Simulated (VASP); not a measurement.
Input of a VASP 6.6.1 run:

INCAR

```
SYSTEM = P
PREC     = Accurate       ! precision mode
ENCUT    = 520            ! plane-wave cutoff, eV
EDIFF    = 1E-7           ! SCF threshold, eV
ISMEAR   = 0              ! smearing method
SIGMA    = 0.02           ! smearing width, eV
LREAL    = .False.        ! projectors in reciprocal space
LASPH    = .True.         ! aspherical terms in the spheres
NELM     = 80             ! most SCF steps
ALGO     = Normal         ! electronic algorithm
ISIF     = 2              ! what is computed and relaxed
LWAVE    = .False.        ! write WAVECAR
LCHARG   = .False.        ! write CHGCAR
LDIPOL   = .True.       
IDIPOL   = 3            
DIPOL    = 0.5 0.5 0.500
GGA      = PE             ! functional
IVDW     = 12             ! dispersion correction
NBANDS   = 12             ! bands
```

KPOINTS

```
Automatic mesh
0
Gamma
  9 9 1
  0 0 0
```

POSCAR

```
P
1.0
    3.3240000000      0.0000000000      0.0000000000
   -1.6620000000      2.8786684422      0.0000000000
    0.0000000000      0.0000000000     28.0000000000
P
2
Direct
    0.3333333333      0.6666666667      0.5333571429
    0.6666666667      0.3333333333      0.4666428571
```

Potentials or basis: VASP PAW PBE potentials, release 64 (P).

Launch:

```sh
$ cat potpaw_PBE.64/P/POTCAR > POTCAR
$ mpirun -np 1 vasp_std > vasp.out
```

Estimate the largest force.

4.530 eV/Å.

Predict the dispersion energy per atom.

-0.194 eV.

Forces in eV/Å, atoms in the order of the input:
```
P    0.000  0.000 -4.530
P    0.000  0.000  4.530
```

Run time: the PBE+D3(BJ) single point behind this (2 atoms in its input) took 75 s (wall time) on one MPI rank of Intel Xeon Platinum 8259CL (Skylake/Cascade Lake). The host was shared with other jobs, which can slow a run.
